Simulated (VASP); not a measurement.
A run of VASP 6.6.1 is set up as follows.

File POSCAR:

```
Cu
1.0
   -1.4427933200      1.4427933200      1.3760814500
    1.4427933200     -1.4427933200      1.3760814500
    1.4427933200      1.4427933200     -1.3760814500
Cu
1
Direct
    0.0000000000      0.0000000000      0.0000000000
```

INCAR.step1

```
SYSTEM = Cu
ALGO = Normal
EDIFF = 1E-4
ENCUT = 520
GGA = PE
ISMEAR = 1
LASPH = .TRUE.
LCHARG = .FALSE.
LREAL = .FALSE.
LWAVE = .TRUE.
NBANDS = 12
NELM = 100
PREC = Accurate
SIGMA = 0.2
```

File INCAR.step2:

```
SYSTEM = Cu
ALGO = Normal
EDIFF = 1E-7
ENCUT = 520
ISIF = 2
ISMEAR = 1
ISTART = 1
LASPH = .TRUE.
LCHARG = .FALSE.
LMIXTAU = .TRUE.
LREAL = .FALSE.
LWAVE = .FALSE.
METAGGA = R2SCAN
NBANDS = 12
NELM = 100
PREC = Accurate
SIGMA = 0.2
```

The input KPOINTS:

```
k-points
0
G
  20 20 20
  0 0 0
```

Potentials or basis: VASP PAW PBE potentials, release 64 (Cu).

The run is started by

```bash
$ cat potpaw_PBE.64/Cu/POTCAR > POTCAR
$ cp INCAR.step1 INCAR
$ mpirun -np 1 vasp_std > vasp.out
$ cp INCAR.step2 INCAR
$ mpirun -np 1 vasp_std > vasp.out
```

What does it give for the band gap on the k mesh?

Zero (an odd number of electrons rules out a gap without spin polarisation).

Predict the pressure.

0.9 GPa.

Stress tensor (GPa, compression positive):
```
1.09 0.00 0.00
0.00 1.09 0.00
0.00 0.00 0.66
```

Caveat: the PAW data sets were made with another functional, which shifts forces and pressure a little.

The r2SCAN single point behind this took 3.1 min on one MPI rank of Intel Xeon Platinum 8488C (Sapphire Rapids). The host was shared with other jobs.
